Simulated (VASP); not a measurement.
# Nd2CdC2 (P-1) in VASP: single point with PBE

Aim: the single point of Nd2CdC2 with PBE.

Everything below comes from runs of VASP 6.6.1. Logs are shortened: lines on timing, memory, paths and dates and some standing lists are left out, and cuts for length are marked.

### Step 1. The cell of the first run

The typed cell holds 5 atoms: a = 4.163 Å, b = 4.176 Å, c = 6.428 Å, α = 85.42°, β = 93.27°, γ = 90.28°.

The cell was generated, and may not be a known phase.

### Step 2. Single point, PBE

File INCAR:

```
ALGO = Normal ; EDIFF = 1E-6
ENCUT = 600 ; GGA = PE
GGA_COMPAT = False ; ISIF = 2
ISMEAR = 0 ; LASPH = True
LCHARG = False ; LMAXMIX = 6
LREAL = False ; LWAVE = False
NBANDS = 29 ; NELM = 200
PREC = Accurate ; SIGMA = 0.2
```

File KPOINTS:

```
k-points
0
Gamma
  4 4 3
```

File POSCAR:

```
Nd2CdC2
1.0
    4.0710283091     -0.8687016300     -0.0547202139
    0.8438420420      4.0742128883     -0.3587321308
   -0.0565235579      1.0951467856      6.3341756390
Nd Cd C
2 1 2
Direct
    0.5000000000      0.0000000000      0.0000000000
    0.0000000000      0.5000000000      0.5000000000
    0.0000000000      0.5000000000      0.0000000000
    0.4947649482      0.0079412852      0.6004675880
    0.5052350518      0.9920587148      0.3995324120
```

Potentials or basis: VASP PAW PBE potentials, release 64 (Nd_3, Cd, C), 4f in core.

On the command line:

```bash
> cat potpaw_PBE.64/Nd_3/POTCAR potpaw_PBE.64/Cd/POTCAR potpaw_PBE.64/C/POTCAR > POTCAR
> mpirun -np 1 vasp_std > vasp.out
```

OUTCAR:

```text
EDIFF = 1E-6
   ENCUT = 600
   GGA = PE
   ISIF = 2
   ISMEAR = 0
   LASPH = True
   LREAL = False
   NELM = 200
   PREC = Accurate

 ion  position               nearest neighbor table
   1  0.500  0.000  0.000-   4 2.56   5 2.56   3 2.94   3 2.94   3 2.96   3 2.96
   2  0.000  0.500  0.500-   4 2.93   5 2.93   3 3.21   3 3.21
   3  0.000  0.500  0.000-   1 2.94   1 2.94   1 2.96   1 2.96   2 3.21   2 3.21
   4  0.495  0.008  0.600-   5 1.30   1 2.56   2 2.93
   5  0.505  0.992  0.400-   4 1.30   1 2.56   2 2.93

  LATTYP: Found a triclinic cell.
 ALAT       =     6.4283996780
 B/A-ratio  =     0.6496358466
 C/A-ratio  =     0.6476014191
 COS(alpha) =     0.0048512467
 COS(beta)  =     0.0570992436
 COS(gamma) =     0.0797851048

  Lattice vectors:

 A1 = (  -0.0565235579,   1.0951467856,   6.3341756390)
 A2 = (   0.8438420420,   4.0742128883,  -0.3587321308)
 A3 = (  -4.0710283091,   0.8687016300,   0.0547202139)

Analysis of symmetry for initial positions (statically):
=====================================================================
 Subroutine PRICEL returns:
 Original cell was already a primitive cell.

 Routine SETGRP: Setting up the symmetry group for a
 triclinic supercell.

 Subroutine GETGRP returns: Found  2 space group operations
 (whereof  2 operations were pure point group operations)
 out of a pool of  2 trial point group operations.

The static configuration has the point symmetry S_2 .

Analysis of symmetry for dynamics (positions and initial velocities):
=====================================================================
 Subroutine PRICEL returns:
 Original cell was already a primitive cell.

 Routine SETGRP: Setting up the symmetry group for a
 triclinic supercell.

 Subroutine GETGRP returns: Found  2 space group operations
 (whereof  2 operations were pure point group operations)
 out of a pool of  2 trial point group operations.

The dynamic configuration has the point symmetry S_2 .

 Subroutine INISYM returns: Found  2 space group operations
 (whereof  2 operations are pure point group operations),
 and found     1 'primitive' translations

----------------------------------------------------------------------------------------

[... 96 lines left out ...]
   ENCUT  =  600.0 eV  44.10 Ry    6.64 a.u.   8.31  8.34 12.84*2*pi/ulx,y,z
   NELM   =    200;   NELMIN=  2; NELMDL= -5     # of ELM steps
   EDIFF  = 0.1E-05   stopping-criterion for ELM
   LREAL  =      F    real-space projection
   EDIFFG = 0.1E-04   stopping-criterion for IOM
   NSW    =      0    number of steps for IOM
   IBRION =     -1    ionic relax: 0-MD 1-quasi-New 2-CG
   NFREE  =      0    steps in history (QN), initial steepest desc. (CG)
   ISIF   =      2    stress and relaxation
   ISYM   =      2    0-nonsym 1-usesym 2-fastsym
   POTIM  = 0.5000    time-step for ionic-motion
   TEBEG  =    0.0;   TEEND  =   0.0 temperature during run
   PSTRESS=    0.0 pullay stress
   NELECT =      42.0000    total number of electrons
   NUPDOWN=      -1.0000    fix difference up-down
   EMIN   =  10.00;   EMAX   =-10.00  energy-range for DOS
   EFERMI =   0.00;   METHOD = LEGACY
   ISMEAR =     0;   SIGMA  =   0.20  broadening in eV -4-tet -1-fermi 0-gaus
   EFERMI_NEDOS =   21; number of points for ismear=-14 and -15
   IALGO  =     38    algorithm
   IMIX   =      4    mixing-type and parameters
     AMIX     =   0.40;   BMIX     =  1.00
     AMIX_MAG =   1.60;   BMIX_MAG =  1.00
  volume/ion in A,a.u.               =      22.24       150.11
  Fermi-wavevector in a.u.,A,eV,Ry     =   1.183299  2.236110 19.050823  1.400196
  Thomas-Fermi vector in A             =   2.319536
   LORBIT       =      0    0 simple, 1 ext, 2 COOP (PROOUT), +10 PAW based schemes
   GGA     = PE    functional components
   LHFCALC =     F    Hartree Fock is set to
   AEXX    =    0.0000 exact exchange contribution
   IVDW    =     0    specifies the selected vdW correction
   LEPSILON=     F    determine dielectric tensor
   LRPA    =     F    only Hartree local field effects (RPA)
 non-spin polarized calculation
 Gauss-broadening in eV      SIGMA  =   0.20
  energy-cutoff  :      600.00
  volume of cell :      111.22
 maximum number of plane-waves:      3733
 NGX is ok and might be reduce to    36

 number of electron      42.0000000 magnetization

 Free energy of the ion-electron system (eV)
  ---------------------------------------------------
  ext. energy  EPLUGINS =         0.00000000
  ---------------------------------------------------
  free energy    TOTEN  =       -28.34708845 eV

  energy without entropy =      -28.25628985  energy(sigma->0) =      -28.30168915

 E-fermi :   3.0956     XC(G=0):  -9.9913

 val. band max:        3.0929427795   @ k =  -0.2500   0.2500   0.0000
 cond. band min:       3.1325273396   @ k =  -0.0000   0.2500   0.0000
 fundamental gap:      0.0395845600
 Fermi energy:         3.0956375572

 k-point     1 :       0.0000    0.0000    0.0000
  band No.  band energies     occupation
      1     -35.3725      2.00000
      2     -34.2337      2.00000
      3     -16.4128      2.00000
      4     -16.3932      2.00000
      5     -16.3917      2.00000
      6     -15.4961      2.00000
[... 757 lines left out ...]
     28       6.6208      0.00000
     29       7.7376      0.00000

 [... further k-points ...]

------------------------ aborting loop because EDIFF is reached ----------------------------------------

  FORCE on cell =-STRESS in cart. coord.  units (eV):
  Direction    XX          YY          ZZ          XY          YZ          ZX
  --------------------------------------------------------------------------------------
  -------------------------------------------------------------------------------------
  Total        0.2564311      0.2099925      0.3160232     -0.0129323     -0.0599950      0.0470702
  in kB        3.6939484      3.0249891      4.5523856     -0.1862930     -0.8642408      0.6780565
  external PRESSURE =       3.7571077 kB  Pullay stress =       0.0000000 kB

 VOLUME and BASIS-vectors are now :
 -----------------------------------------------------------------------------
  energy-cutoff  :      600.00
  volume of cell :      111.22
      direct lattice vectors                 reciprocal lattice vectors
     4.071028309 -0.868701630 -0.054720214     0.235561799 -0.047875141  0.010379424
     0.843842042  4.074212888 -0.358732131     0.048934421  0.231820370 -0.039643894
    -0.056523558  1.095146786  6.334175639     0.004806362  0.012715416  0.155718200

 POSITION                                       TOTAL-FORCE (eV/Angst)
 -----------------------------------------------------------------------------------
      2.03551     -0.43435     -0.02736         0.000000      0.000000     -0.000000
      0.39366      2.58468      2.98772         0.000000      0.000000      0.000000
      0.42192      2.03711     -0.17937         0.000000      0.000000      0.000000
      1.98696      0.26015      3.77354         0.002443      0.005438      0.112738
      2.87138      4.04051      2.14718        -0.002443     -0.005438     -0.112738
 -----------------------------------------------------------------------------------
    total drift:                                0.000000      0.000000     -0.000000

  FREE ENERGIE OF THE ION-ELECTRON SYSTEM (eV)
  ---------------------------------------------------
  free  energy   TOTEN  =       -28.3470884532 eV

  energy  without entropy=      -28.2562898545  energy(sigma->0) =      -28.30168915
```

OSZICAR:

```text
N       E                     dE             d eps       ncg     rms          rms(c)
DAV:   1     0.348526143565E+03    0.34853E+03   -0.22223E+04  1508   0.152E+03
DAV:   2    -0.674020794700E+01   -0.35527E+03   -0.34477E+03  1653   0.374E+02
DAV:   3    -0.313669935345E+02   -0.24627E+02   -0.24354E+02  2205   0.871E+01
DAV:   4    -0.325992185223E+02   -0.12322E+01   -0.12246E+01  2193   0.151E+01
DAV:   5    -0.326327813258E+02   -0.33563E-01   -0.33540E-01  2027   0.212E+00    0.119E+01
DAV:   6    -0.285226511934E+02    0.41101E+01   -0.32421E+01  2062   0.221E+01    0.639E+00
DAV:   7    -0.284022505877E+02    0.12040E+00   -0.30032E+00  2026   0.772E+00    0.359E+00
DAV:   8    -0.283579060809E+02    0.44345E-01   -0.24996E-01  2057   0.220E+00    0.153E+00
DAV:   9    -0.283469163468E+02    0.10990E-01   -0.31244E-02  2124   0.985E-01    0.169E-01
DAV:  10    -0.283469653571E+02   -0.49010E-04   -0.51962E-03  2205   0.267E-01    0.103E-01
DAV:  11    -0.283470677855E+02   -0.10243E-03   -0.61708E-04  1921   0.115E-01    0.373E-02
DAV:  12    -0.283470843607E+02   -0.16575E-04   -0.84860E-05  2220   0.410E-02    0.142E-02
DAV:  13    -0.283470888483E+02   -0.44875E-05   -0.87370E-06  1794   0.167E-02    0.327E-03
DAV:  14    -0.283470884532E+02    0.39511E-06   -0.17618E-06  1513   0.568E-03
   1 F= -.28347088E+02 E0= -.28301689E+02  d E =-.907986E-01
```

Run time: 2.5 min. Hardware: 1 thread of Intel Xeon Platinum 8175M at 2.50GHz (Skylake/Cascade Lake), shared host; peak memory 0.31 GiB.

What came out:

```yaml
Free_energy: -28.3471 eV
Pressure: 0.4 GPa
Largest_force: 0.113 eV/Å
Band_gap_on_the_k_mesh: zero (bands 21 and 22 overlap by 0.69 eV)
```

Forces in eV/Å, atoms in the order of the input:
```
Nd   0.000  0.000  0.000
Nd   0.000  0.000  0.000
Cd   0.000  0.000  0.000
C    0.002  0.005  0.113
C   -0.002 -0.005 -0.113
```

Caveat: the k points lie up to 0.38 Å⁻¹ apart, too coarse for converged energies and pressures of a metal; spin-orbit coupling is left out, which moves the levels of the heavy elements; the 4f electrons are frozen in the core, so they carry no moment and show no levels. Spin polarisation is off, so any magnetic state and its effect on volume and gap are missing.

The gap in the log of VASP goes by the Fermi energy; the results here count the filled bands.